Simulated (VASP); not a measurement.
Wanted: the native input for a VASP 6.6.1 run.

- Task: single point
- Functional: PBE
- Potentials or basis: VASP PAW PBE potentials, release 64 (Be, Zn, Te)
- Cutoff: 520 eV
- k mesh: 6 × 6 × 6
- Occupations: gaussian, width 0.02 eV
- Spin: no spin polarisation
- Dipole correction: no
- Further INCAR settings: ALGO = Normal; EDIFF = 1e-06; NBANDS = 41

The structure of BeZn3Te4 lies in POSCAR:

```
BeZn3Te4
1.0
    6.0500555025      0.0000000000      0.0000000000
    0.0000000000      6.0500555025      0.0000000000
    0.0000000000      0.0000000000      6.0500555025
Be Zn Te
1 3 4
Direct
    0.0000000000      0.0000000000      0.0000000000
    0.0000000000      0.5000000000      0.5000000000
    0.5000000000      0.0000000000      0.5000000000
    0.5000000000      0.5000000000      0.0000000000
    0.2378477031      0.2378477031      0.2378477031
    0.7621522969      0.7621522969      0.2378477031
    0.7621522969      0.2378477031      0.7621522969
    0.2378477031      0.7621522969      0.7621522969
```

The cell was generated, and may not be a known phase.

One way to write it, as run:

INCAR

```
SYSTEM = BeZn3Te4
PREC = Accurate ; ENCUT = 520
EDIFF = 1E-6 ; ISMEAR = 0
SIGMA = 0.02 ; LREAL = .FALSE.
LASPH = .TRUE. ; NELM = 80
ALGO = Normal ; ISIF = 2
LWAVE = .FALSE. ; LCHARG = .FALSE.
GGA = PE ; NBANDS = 41
```

KPOINTS

```
Automatic mesh
0
G
  6 6 6
  0 0 0
```

Potentials or basis: VASP PAW PBE potentials, release 64 (Be, Zn, Te).

The run is started by

```console
$ cat potpaw_PBE.64/Be/POTCAR potpaw_PBE.64/Zn/POTCAR potpaw_PBE.64/Te/POTCAR > POTCAR
$ mpirun -np 1 vasp_std > vasp.out
```

It gave:

The pressure is 0.1 GPa. The band gap on the k mesh is 1.61 eV.

Caveat: spin-orbit coupling is left out, which moves the levels of the heavy elements.

It took 2.3 min on 1 thread of AMD EPYC 7R13 Processor (Zen 3), with other jobs on the host, peak memory 0.39 GiB.
